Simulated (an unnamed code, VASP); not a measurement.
# One calculation of TaSe2, two programs

```
CELL_PARAMETERS angstrom
3.43452 0.00000 0.00000
-1.71726 2.97438 0.00000
0.00000 0.00000 25.16000
ATOMIC_POSITIONS crystal
Se 0.33333 0.66667 0.56621
Se 0.33333 0.66667 0.69822
Ta 0.66667 0.33333 0.63207
```

Alike in both runs: task single point; functional PBEsol; dispersion D4; k mesh 12 × 12 × 1; occupations gaussian, width 0.04 eV; no spin polarisation.

```csv
,VASP,unnamed code
version,VASP 6.6.1,unnamed code
potentials or method,"VASP PAW PBE potentials, release 64 (Se, Ta_pv), cutoff 400 eV","scalar-relativistic, plane waves, PAW"
valence electrons in the cell,23,45
```

The unnamed code gave:

- gap on the k mesh at the Fermi level (eV): none
- rms of the force components (eV/Å): 0.031

Estimate VASP's values.

gap on the k mesh at the Fermi level (eV): none; rms of the force components (eV/Å): 0.038.

VASP's potentials were made for PBE, not for PBEsol, and the unnamed code warns of the same on its side. A gap of «none» marks a metal or a gap that the smearing closes. VASP's potentials hold 23 valence electrons a cell and the unnamed code's 45, so a difference there can come from the potentials and not from the codes.

Spin-orbit coupling is off throughout.

How long it took:

- unnamed code: 12 s of wall time on 2 threads of an Arm Neoverse V2, started by `dft run input.yaml --threads 2 --pin off --max-ram 5120MiB --backend cpu --events-out ev --progress --plain --runs-dir out`.

Each time is that of a single run on a shared host, so it is rough. A time includes anything else that the run computed. The unnamed code was a development build. These times show the scale of the cost.
